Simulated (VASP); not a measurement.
# CdS (Fm-3m) in VASP: settings compared

CdS is run at these levels: r2SCAN, r2SCANh; tasks: single point.

Program: VASP 6.6.1. These are calculated values, not measurements. Logs are shortened: lines on timing, memory, paths and dates and some standing lists are left out, and cuts for length are marked.

## (1) The cell of the first run

Symmetry: Fm-3m, No. 225, cubic system. Conventional cell: a = 5.506 Å, b = 5.506 Å, c = 5.506 Å, α = 90.00°, β = 90.00°, γ = 90.00°. Within 3.6 Å of Cd (site symmetry m-3m) lie 6 S at 2.75 Å. S (site symmetry m-3m) has 6 Cd at 2.75 Å within 3.6 Å.

## (2) Single point, r2SCAN

The input, POSCAR:

```
CdS
1.0
    0.0000000000      2.7532440000      2.7532440000
    2.7532440000      0.0000000000      2.7532440000
    2.7532440000      2.7532440000      0.0000000000
Cd S
1 1
Direct
    0.0000000000      0.0000000000      0.0000000000
    0.5000000000      0.5000000000      0.5000000000
```

The input, INCAR.step1:

```
SYSTEM = CdS
ALGO = Normal ; EDIFF = 1E-5
ENCUT = 550 ; GGA = PE
GGA_COMPAT = .FALSE. ; ISMEAR = -1
LASPH = .TRUE. ; LCHARG = .FALSE.
LREAL = .FALSE. ; LWAVE = .TRUE.
NBANDS = 16 ; NELM = 120
PREC = Accurate ; SIGMA = 0.02
```

The input, INCAR.step2:

```
SYSTEM = CdS
ALGO = Normal ; EDIFF = 1E-6
ENCUT = 550 ; GGA_COMPAT = .FALSE.
ISIF = 2 ; ISMEAR = -1
ISTART = 1 ; LASPH = .TRUE.
LCHARG = .FALSE. ; LMIXTAU = .TRUE.
LREAL = .FALSE. ; LWAVE = .FALSE.
METAGGA = R2SCAN ; NBANDS = 16
NELM = 120 ; PREC = Accurate
SIGMA = 0.02
```

The input, KPOINTS:

```
k-points
0
G
  4 4 4
  0 0 0
```

Potentials or basis: VASP PAW PBE potentials, release 64 (Cd, S).

The run is started by

```console
$ cat potpaw_PBE.64/Cd/POTCAR potpaw_PBE.64/S/POTCAR > POTCAR
$ cp INCAR.step1 INCAR
$ mpirun -np 1 vasp_std > vasp.out
$ cp INCAR.step2 INCAR
$ mpirun -np 1 vasp_std > vasp.out
```

OUTCAR:

```text
SYSTEM = CdS
   EDIFF = 1E-6
   ENCUT = 550
   ISIF = 2
   ISMEAR = -1
   ISTART = 1
   LASPH = .TRUE.
   LREAL = .FALSE.
   METAGGA = R2SCAN
   NELM = 120
   PREC = Accurate

 ion  position               nearest neighbor table
   1  0.000  0.000  0.000-   2 2.75   2 2.75   2 2.75   2 2.75   2 2.75   2 2.75
   2  0.500  0.500  0.500-   1 2.75   1 2.75   1 2.75   1 2.75   1 2.75   1 2.75

  LATTYP: Found a face centered cubic cell.
 ALAT       =     5.5064880000

  Lattice vectors:

 A1 = (   0.0000000000,   2.7532440000,   2.7532440000)
 A2 = (   2.7532440000,   0.0000000000,   2.7532440000)
 A3 = (   2.7532440000,   2.7532440000,   0.0000000000)

Analysis of symmetry for initial positions (statically):
=====================================================================
 Subroutine PRICEL returns:
 Original cell was already a primitive cell.

 Routine SETGRP: Setting up the symmetry group for a
 face centered cubic supercell.

 Subroutine GETGRP returns: Found 48 space group operations
 (whereof 48 operations were pure point group operations)
 out of a pool of 48 trial point group operations.

The static configuration has the point symmetry O_h .

Analysis of symmetry for dynamics (positions and initial velocities):
=====================================================================
 Subroutine PRICEL returns:
 Original cell was already a primitive cell.

 Routine SETGRP: Setting up the symmetry group for a
 face centered cubic supercell.

 Subroutine GETGRP returns: Found 48 space group operations
 (whereof 48 operations were pure point group operations)
 out of a pool of 48 trial point group operations.

The dynamic configuration has the point symmetry O_h .

 Subroutine INISYM returns: Found 48 space group operations
 (whereof 48 operations are pure point group operations),
 and found     1 'primitive' translations

----------------------------------------------------------------------------------------

                                     Primitive cell

  volume of cell :      41.7411

  direct lattice vectors                    reciprocal lattice vectors
     0.000000000  2.753244000  2.753244000    -0.181603955  0.181603955  0.181603955
     2.753244000  0.000000000  2.753244000     0.181603955 -0.181603955  0.181603955
     2.753244000  2.753244000  0.000000000     0.181603955  0.181603955 -0.181603955

  length of vectors
     3.893675005  3.893675005  3.893675005     0.314547277  0.314547277  0.314547277

  position of ions in fractional coordinates (direct lattice)
     0.000000000  0.000000000  0.000000000
     0.500000000  0.500000000  0.500000000

  ion indices of the primitive-cell ions
   primitive index   ion index
                 1           1
                 2           2

----------------------------------------------------------------------------------------

 KPOINTS: k-points

Automatic generation of k-mesh.
 Grid dimensions read from file:
 generate k-points for:    4    4    4

 Generating k-lattice:

  Cartesian coordinates                     Fractional coordinates (reciprocal lattice)
    -0.045400989  0.045400989  0.045400989     0.250000000  0.000000000  0.000000000
     0.045400989 -0.045400989  0.045400989     0.000000000  0.250000000  0.000000000
     0.045400989  0.045400989 -0.045400989     0.000000000  0.000000000  0.250000000

  Length of vectors
     0.078636819  0.078636819  0.078636819

  Shift w.r.t. Gamma in fractional coordinates (k-lattice)
     0.000000000  0.000000000  0.000000000

 Subroutine IBZKPT returns following result:
 ===========================================

 Found      8 irreducible k-points:

 Following reciprocal coordinates:
            Coordinates               Weight
  0.000000  0.000000  0.000000      1.000000
  0.250000  0.000000  0.000000      8.000000
  0.500000  0.000000  0.000000      4.000000
  0.250000  0.250000  0.000000      6.000000
  0.500000  0.250000  0.000000     24.000000
 -0.250000  0.250000  0.000000     12.000000
  0.500000  0.500000  0.000000      3.000000
 -0.250000  0.500000  0.250000      6.000000
   k-points           NKPTS =      8   k-points in BZ     NKDIM =      8   number of bands    NBANDS=     16
   number of dos      NEDOS =    301   number of ions     NIONS =      2
   total plane-waves  NPLWV =  27000
   dimension x,y,z NGX =    30 NGY =   30 NGZ =   30
   dimension x,y,z NGXF=    60 NGYF=   60 NGZF=   60
   ions per type =               1   1
   NGX,Y,Z   is equivalent  to a cutoff of  12.81, 12.81, 12.81 a.u.
   NGXF,Y,Z  is equivalent  to a cutoff of  25.62, 25.62, 25.62 a.u.
 SYSTEM =  CdS
   PREC   = accura    normal or accurate (medium, high low for compatibility)
   ISTART =      1    job   : 0-new  1-cont  2-samecut
   ICHARG =      0    charge: 1-file 2-atom 10-const
   ISPIN  =      1    spin polarized calculation?
   LNONCOLLINEAR =      F non collinear calculations
   LSORBIT =      F    spin-orbit coupling
   LASPH  =      T    aspherical Exc in radial PAW
   ENCUT  =  550.0 eV  40.42 Ry    6.36 a.u.   7.45  7.45  7.45*2*pi/ulx,y,z
   NELM   =    120;   NELMIN=  2; NELMDL=  0     # of ELM steps
   EDIFF  = 0.1E-05   stopping-criterion for ELM
   LREAL  =      F    real-space projection
   EDIFFG = 0.1E-04   stopping-criterion for IOM
   NSW    =      0    number of steps for IOM
   IBRION =     -1    ionic relax: 0-MD 1-quasi-New 2-CG
   NFREE  =      0    steps in history (QN), initial steepest desc. (CG)
   ISIF   =      2    stress and relaxation
   ISYM   =      2    0-nonsym 1-usesym 2-fastsym
   POTIM  = 0.5000    time-step for ionic-motion
   TEBEG  =    0.0;   TEEND  =   0.0 temperature during run
   PSTRESS=    0.0 pullay stress
   NELECT =      18.0000    total number of electrons
   NUPDOWN=      -1.0000    fix difference up-down
   EMIN   =  10.00;   EMAX   =-10.00  energy-range for DOS
   EFERMI =   0.00;   METHOD = LEGACY
   ISMEAR =    -1;   SIGMA  =   0.02  broadening in eV -4-tet -1-fermi 0-gaus
   EFERMI_NEDOS =   21; number of points for ismear=-14 and -15
   IALGO  =     38    algorithm
   IMIX   =      4    mixing-type and parameters
     AMIX     =   0.40;   BMIX     =  1.00
     AMIX_MAG =   1.60;   BMIX_MAG =  1.00
  volume/ion in A,a.u.               =      20.87       140.84
  Fermi-wavevector in a.u.,A,eV,Ry     =   1.236833  2.337275 20.813583  1.529755
  Thomas-Fermi vector in A             =   2.371425
   LORBIT       =      0    0 simple, 1 ext, 2 COOP (PROOUT), +10 PAW based schemes
   METAGGA = R2SCAN    functional components
   LHFCALC =     F    Hartree Fock is set to
   AEXX    =    0.0000 exact exchange contribution
   IVDW    =     0    specifies the selected vdW correction
   LEPSILON=     F    determine dielectric tensor
   LRPA    =     F    only Hartree local field effects (RPA)
 non-spin polarized calculation
  energy-cutoff  :      550.00
  volume of cell :       41.74
 maximum number of plane-waves:      1243
 NGX is ok and might be reduce to    30

 number of electron      18.0000005 magnetization

 Free energy of the ion-electron system (eV)
  ---------------------------------------------------
  ext. energy  EPLUGINS =         0.00000000
  ---------------------------------------------------
  free energy    TOTEN  =       -29.45616168 eV

  energy without entropy =      -29.45616168  energy(sigma->0) =      -29.45616168

 E-fermi :   2.8588     XC(G=0): -10.8426

 val. band max:        2.4984237715   @ k =   0.5000   0.0000   0.0000
 cond. band min:       3.1996059760   @ k =   0.5000   0.5000   0.0000
 fundamental gap:      0.7011822045
 Fermi energy:         2.8588341198

 k-point     1 :       0.0000    0.0000    0.0000
  band No.  band energies     occupation
      1     -10.6304      2.00000
      2      -5.3591      2.00000
      3      -5.3591      2.00000
      4      -5.3591      2.00000
      5      -5.3565      2.00000
      6      -5.3565      2.00000
      7       1.8016      2.00000
      8       1.8016      2.00000
      9       1.8016      2.00000
     10       3.9265      0.00000
     11      12.1974      0.00000
     12      12.1974      0.00000
     13      12.1974      0.00000
     14      14.4331      0.00000
     15      14.6522      0.00000
     16      14.6522      0.00000

 k-point     2 :       0.2500    0.0000    0.0000
  band No.  band energies     occupation
      1     -10.1478      2.00000
      2      -5.5104      2.00000
      3      -5.5104      2.00000
      4      -5.4206      2.00000
      5      -5.2656      2.00000
      6      -5.2656      2.00000
      7      -0.7894      2.00000
      8       2.1271      2.00000
      9       2.1271      2.00000
     10       6.3072      0.00000
     11       9.8556      0.00000
     12      10.5187      0.00000
     13      10.5187      0.00000
     14      13.8814      0.00000
     15      13.8814      0.00000
     16      13.9748      0.00000

 k-point     3 :       0.5000    0.0000    0.0000
  band No.  band energies     occupation
      1      -9.5298      2.00000
      2      -5.6551      2.00000
      3      -5.6551      2.00000
      4      -5.5752      2.00000
      5      -5.1700      2.00000
      6      -5.1700      2.00000
      7      -2.2964      2.00000
      8       2.4984      2.00000
      9       2.4984      2.00000
     10       6.5490      0.00000
     11       8.9486      0.00000
     12       8.9486      0.00000
     13       9.8239      0.00000
     14      15.3958      0.00000
     15      16.1197      0.00000
     16      16.1197      0.00000

 k-point     4 :       0.2500    0.2500    0.0000
  band No.  band energies     occupation
      1     -10.0918      2.00000
      2      -5.4813      2.00000
      3      -5.4295      2.00000
      4      -5.3061      2.00000
      5      -5.2562      2.00000
      6      -5.2562      2.00000
      7      -0.0883      2.00000
      8       1.1430      2.00000
      9       1.1430      2.00000
     10       5.9697      0.00000
     11       9.6819      0.00000
     12       9.9047      0.00000
     13      12.3580      0.00000
     14      12.3580      0.00000
     15      16.0492      0.00000
     16      17.8961      0.00000

 k-point     5 :       0.5000    0.2500    0.0000
  band No.  band energies     occupation
      1      -9.6577      2.00000
      2      -5.4636      2.00000
      3      -5.4557      2.00000
      4      -5.3186      2.00000
      5      -5.1481      2.00000
      6      -5.0346      2.00000
      7      -1.6424      2.00000
      8       0.5517      2.00000
      9       1.3319      2.00000
     10       5.5678      0.00000
     11       9.1910      0.00000
     12      11.0648      0.00000
     13      11.2645      0.00000
     14      14.1450      0.00000
     15      16.7207      0.00000
     16      18.1284      0.00000

 k-point     6 :      -0.2500    0.2500    0.0000
  band No.  band energies     occupation
      1      -9.7060      2.00000
      2      -5.5975      2.00000
      3      -5.5264      2.00000
      4      -5.3780      2.00000
      5      -5.2240      2.00000
      6      -5.0952      2.00000
      7      -1.3138      2.00000
      8       0.2313      2.00000
      9       2.3654      2.00000
     10       7.4152      0.00000
     11       8.4711      0.00000
     12       9.8401      0.00000
     13      10.2960      0.00000
     14      13.8898      0.00000
     15      16.8290      0.00000
     16      17.5822      0.00000

 k-point     7 :       0.5000    0.5000    0.0000
  band No.  band energies     occupation
      1      -9.7644      2.00000
      2      -5.5002      2.00000
      3      -5.2556      2.00000
      4      -5.1103      2.00000
      5      -5.1103      2.00000
      6      -4.4222      2.00000
      7      -1.6667      2.00000
      8       0.4166      2.00000
      9       0.4166      2.00000
     10       3.1996      0.00000
     11       8.9258      0.00000
     12      13.0670      0.00000
     13      14.5257      0.00000
     14      14.5257      0.00000
     15      17.4934      0.00000
     16      17.7806      0.00000

 k-point     8 :      -0.2500    0.5000    0.2500
  band No.  band energies     occupation
      1      -9.6155      2.00000
      2      -5.4952      2.00000
      3      -5.3522      2.00000
      4      -5.3522      2.00000
      5      -5.1102      2.00000
      6      -4.6081      2.00000
      7      -0.6520      2.00000
      8      -0.6520      2.00000
      9      -0.2226      2.00000
     10       6.2634      0.00000
     11       9.8320      0.00000
     12      10.6875      0.00000
     13      10.6875      0.00000
     14      16.2198      0.00000
     15      16.2198      0.00000
     16      17.7702      0.00000

------------------------ aborting loop because EDIFF is reached ----------------------------------------

  FORCE on cell =-STRESS in cart. coord.  units (eV):
  Direction    XX          YY          ZZ          XY          YZ          ZX
  --------------------------------------------------------------------------------------
  -------------------------------------------------------------------------------------
  Total       -0.3912753     -0.3912753     -0.3912753      0.0000000     -0.0000000     -0.0000000
  in kB      -15.0185803    -15.0185803    -15.0185803      0.0000000     -0.0000000     -0.0000000
  external PRESSURE =     -15.0185803 kB  Pullay stress =       0.0000000 kB

 VOLUME and BASIS-vectors are now :
 -----------------------------------------------------------------------------
  energy-cutoff  :      550.00
  volume of cell :       41.74
      direct lattice vectors                 reciprocal lattice vectors
     0.000000000  2.753244000  2.753244000    -0.181603955  0.181603955  0.181603955
     2.753244000  0.000000000  2.753244000     0.181603955 -0.181603955  0.181603955
     2.753244000  2.753244000  0.000000000     0.181603955  0.181603955 -0.181603955

 POSITION                                       TOTAL-FORCE (eV/Angst)
 -----------------------------------------------------------------------------------
      0.00000      0.00000      0.00000        -0.000000     -0.000000      0.000000
      2.75324      2.75324      2.75324         0.000000      0.000000     -0.000000
 -----------------------------------------------------------------------------------
    total drift:                               -0.000000      0.000000      0.000000

  FREE ENERGIE OF THE ION-ELECTRON SYSTEM (eV)
  ---------------------------------------------------
  free  energy   TOTEN  =       -29.4561616811 eV

  energy  without entropy=      -29.4561616783  energy(sigma->0) =      -29.45616168
```

Run time: 40 s. Hardware: 1 thread of Intel Xeon Platinum 8259CL at 2.50GHz (Skylake/Cascade Lake), shared host; peak memory 0.17 GiB.

What came out:

```
Free energy            : -29.4562 eV
Pressure               : -1.5 GPa
Band gap on the k mesh : 0.70 eV (least direct gap 2.12 eV)
```

Levels at points of the mesh, in eV from the valence-band top:
```
           k point  band 6  band 7  band 8  band 9  band 10  band 11  band 12  band 13
(0.00, 0.00, 0.00)   -7.85   -0.70   -0.70   -0.70     1.43     9.70     9.70     9.70
(0.50, 0.00, 0.00)   -7.67   -4.79    0.00    0.00     4.05     6.45     6.45     7.33
(0.50, 0.50, 0.00)   -6.92   -4.17   -2.08   -2.08     0.70     6.43    10.57    12.03
```

Caveat: the k points lie up to 0.49 Å⁻¹ apart; semilocal functionals underestimate gaps, and a narrow one can read as zero; the PAW data sets were made with another functional, which shifts forces and pressure a little. A k mesh can miss the band edges.

(Continued in part 2 of 2.)
